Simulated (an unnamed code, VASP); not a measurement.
One calculation of Mg3CdSe4, two programs

INCAR

```
SYSTEM = Mg3CdSe4
PREC = Accurate
ENCUT = 600
EDIFF = 1E-6
ISMEAR = 0
SIGMA = 0.1
LREAL = .FALSE.
LASPH = .TRUE.
NELM = 80
ALGO = Fast
ISIF = 3
LWAVE = .FALSE.
LCHARG = .FALSE.
GGA = PE
IBRION = 2
NSW = 100
EDIFFG = -0.01
```

Contents of KPOINTS:

```
Automatic mesh
0
G
  8 8 8
  0 0 0
```

Contents of POSCAR:

```
Mg3CdSe4
1.0
    5.5805012196      0.0000000000      0.0000000000
    0.0000000000      5.5805012196      0.0000000000
    0.0000000000      0.0000000000      5.5805012196
Mg Cd Se
3 1 4
Direct
    0.5000000000      0.0000000000      0.0000000000
    0.0000000000      0.0000000000      0.5000000000
    0.0000000000      0.5000000000      0.0000000000
    0.5000000000      0.5000000000      0.5000000000
    0.0000000000      0.5000000000      0.5000000000
    0.5000000000      0.5000000000      0.0000000000
    0.0000000000      0.0000000000      0.0000000000
    0.5000000000      0.0000000000      0.5000000000
```

Input for the unnamed code:

```yaml
crystal:
  lattice:
    - [5.5805012196, 0.0, 0.0]
    - [0.0, 5.5805012196, 0.0]
    - [0.0, 0.0, 5.5805012196]
  atoms:
    - { symbol: Mg, position: [0.5, 0.0, 0.0] }
    - { symbol: Mg, position: [0.0, 0.0, 0.5] }
    - { symbol: Mg, position: [0.0, 0.5, 0.0] }
    - { symbol: Cd, position: [0.5, 0.5, 0.5] }
    - { symbol: Se, position: [0.0, 0.5, 0.5] }
    - { symbol: Se, position: [0.5, 0.5, 0.0] }
    - { symbol: Se, position: [0.0, 0.0, 0.0] }
    - { symbol: Se, position: [0.5, 0.0, 0.5] }
basis:
  ecutwfc: 420
kpoints:
  mp_grid: { grid: [8, 8, 8] }
hamiltonian:
  xc: pbe
scf:
  occupations: { method: gaussian, width: 0.1 }
output:
  forces: true
  stress: true
  eigenvalues: true
  write_density: true
  write_potential: true
  elf: true
  volumetric_format: npy
relax:
  adjacent_minimum: "off"
  f_tol: 0.01
  max_steps: 80
  cell: { stress_tol: 0.05 }
```

Alike in both runs: task relaxation of cell and atoms; functional PBE; k mesh 8 × 8 × 8; occupations gaussian, width 0.1 eV; no spin polarisation.

```csv
,VASP,unnamed code
version,VASP 6.6.1,unnamed code
potentials or method,"VASP PAW PBE potentials, release 64 (Mg, Cd, Se)","scalar-relativistic, plane waves, PAW"
plane-wave cutoff (eV),600,420
valence electrons in the cell,42,114
```

```tsv
	VASP	unnamed code	unnamed code less VASP
gap on the k mesh at the Fermi level, each at its own relaxed structure (eV)	none	none	-
relaxed volume (Å³/atom)	21.72	21.72	0.000
relaxed length of the cell vector where the two differ most in proportion (Å)	5.581	5.581	0.0000
```

A gap of «none» marks a metal or a gap that the smearing closes. VASP's potentials hold 42 valence electrons a cell and the unnamed code's 114, so a difference there can come from the potentials and not from the codes.

Noted on VASP's run: the relaxation stopped at its first step, so nothing moved.

Cost of the runs:

|  | unnamed code | VASP |
| --- | --- | --- |
| wall time | 25 s | not given |
| run on | 1 thread | 1 core |
| processor | Intel Xeon 6975P-C (Granite Rapids) | virtual AMD Turin |
| launch command | `dft run input.yaml --threads 1 --pin off --max-ram 2560MiB --backend cpu --events-out ev --progress --plain --runs-dir out` | `mpirun -np 1 vasp_std > vasp.out` |

Each run was timed once on a host shared with other jobs, which can slow it. The unnamed code's time covers its whole relaxation, of 2 steps. The unnamed code was a development build. These times show the scale of the cost.
